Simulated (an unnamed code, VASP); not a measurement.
## AlP: VASP beside the unnamed code

Contents of POSCAR:

```
AlP
1.0
    0.0000000000      2.7320000000      2.7320000000
    2.7320000000      0.0000000000      2.7320000000
    2.7320000000      2.7320000000      0.0000000000
Al P
1 1
Direct
    0.0000000000      0.0000000000      0.0000000000
    0.2500000000      0.2500000000      0.2500000000
```

File INCAR.step1:

```
SYSTEM = AlP
PREC = Accurate
ENCUT = 550
ISMEAR = 0
SIGMA = 0.1
LREAL = .FALSE.
LASPH = .TRUE.
NELM = 120
NBANDS = 11
GGA = PE
ALGO = Normal
EDIFF = 1E-5
LWAVE = .TRUE.
LCHARG = .FALSE.
GGA_COMPAT = .FALSE.
```

INCAR.step2

```
SYSTEM = AlP
PREC = Accurate
ENCUT = 550
EDIFF = 1E-6
ISMEAR = 0
SIGMA = 0.1
LREAL = .FALSE.
LASPH = .TRUE.
NELM = 120
ALGO = Normal
ISIF = 2
LWAVE = .FALSE.
LCHARG = .FALSE.
METAGGA = R2SCAN
LMIXTAU = .TRUE.
NBANDS = 11
ISTART = 1
GGA_COMPAT = .FALSE.
```

File KPOINTS:

```
Automatic mesh
0
G
  6 6 6
  0 0 0
```

Input for the unnamed code:

```yaml
crystal:
  lattice:
    - [0.0, 2.732, 2.732]
    - [2.732, 0.0, 2.732]
    - [2.732, 2.732, 0.0]
  atoms:
    - { symbol: Al, position: [0.0, 0.0, 0.0] }
    - { symbol: P, position: [0.25, 0.25, 0.25] }
basis:
  ecutwfc: 500
kpoints:
  mp_grid: { grid: [6, 6, 6] }
hamiltonian:
  xc: r2scan
  pseudopotentials: { kind: paw, paw: { folder: soft_1 } }
scf:
  occupations: { method: gaussian, width: 0.1 }
output:
  forces: true
  stress: true
  eigenvalues: true
```

Alike in both runs: task single point; functional r2SCAN; k mesh 6 × 6 × 6; occupations gaussian, width 0.1 eV; no spin polarisation.

|  | VASP | unnamed code |
| --- | --- | --- |
| version | VASP 6.6.1 | unnamed code |
| potentials or method | VASP PAW PBE potentials, release 64 (Al, P) | scalar-relativistic, plane waves, PAW |
| plane-wave cutoff (eV) | 550 | 500 |
| valence electrons in the cell | 8 | 8 |

```csv
,VASP,unnamed code,unnamed code less VASP
gap on the k mesh at the Fermi level (eV),1.91,1.91,-0.003
least direct gap on the mesh (eV),3.98,3.98,-0.007
pressure (GPa),0.5,0.8,+0.30
```

VASP's potentials were made for PBE, not for r2SCAN. The functional is the same, so the differences come from potentials, cutoffs and numerics.

Cost of the runs:

- unnamed code: 0.8 s of wall time on 2 threads of an Intel Xeon 6975P-C (Granite Rapids), started by `dft run input.yaml --threads 2 --pin off --max-ram 5120MiB --backend cpu --events-out ev --progress --plain --runs-dir out`.

Each time is that of a single run on a host shared with other jobs, which can slow it. A time includes anything else that the run computed. The unnamed code was a development build. These times show the scale of the cost.
